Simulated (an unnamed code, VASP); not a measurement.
Two plane-wave programs on Hf

INCAR

```
SYSTEM = Hf
PREC = Accurate
ENCUT = 500
EDIFF = 1E-6
ISMEAR = 1
SIGMA = 0.15
LREAL = .FALSE.
LASPH = .TRUE.
NELM = 120
ALGO = Normal
ISIF = 2
LWAVE = .FALSE.
LCHARG = .FALSE.
GGA = PE
NBANDS = 17
GGA_COMPAT = .FALSE.
```

KPOINTS

```
Automatic mesh
0
G
  9 9 5
  0 0 0
```

File POSCAR:

```
Hf
1.0
    3.1967000000      0.0000000000      0.0000000000
   -1.5983500000      2.7684234100      0.0000000000
    0.0000000000      0.0000000000      5.0578000000
Hf
2
Direct
    0.3333333339      0.6666666679      0.2500000000
    0.6666666661      0.3333333321      0.7500000000
```

Input for the unnamed code:

```yaml
crystal:
  lattice:
    - [3.1967, 0.0, 0.0]
    - [-1.59835, 2.76842341, 0.0]
    - [0.0, 0.0, 5.0578]
  atoms:
    - { symbol: Hf, position: [0.3333333339353607, 0.6666666678707214, 0.25] }
    - { symbol: Hf, position: [0.6666666660646393, 0.33333333212927857, 0.75] }
kpoints:
  mp_grid:
    grid: [9, 9, 5]
hamiltonian:
  xc: pbe
  pseudopotentials:
    kind: paw
scf:
  occupations:
    method: methfessel_paxton
    width: 0.15
output:
  forces: true
  stress: true
  eigenvalues: true
```

Alike in both runs: task single point; functional PBE; k mesh 9 × 9 × 5; occupations methfessel-paxton of order 1, width 0.15 eV; no spin polarisation.

|  | VASP | unnamed code |
| --- | --- | --- |
| version | VASP 6.6.1 | unnamed code |
| potentials or method | VASP PAW PBE potentials, release 64 (Hf_pv), cutoff 500 eV | plane waves, PAW |
| valence electrons in the cell | 20 | 52 |

|  | VASP | unnamed code | unnamed code less VASP |
| --- | --- | --- | --- |
| gap on the k mesh at the Fermi level (eV) | none | none | - |
| pressure (GPa) | 0.2 | 0.6 | +0.44 |
| traceless stress, the component that is largest in VASP (GPa) | -0.52 | -0.47 | +0.056 |

A gap of «none» marks a metal or a gap that the smearing closes. VASP's potentials hold 20 valence electrons a cell and the unnamed code's 52, so a difference there can come from the potentials and not from the codes.

Spin-orbit coupling is off throughout.
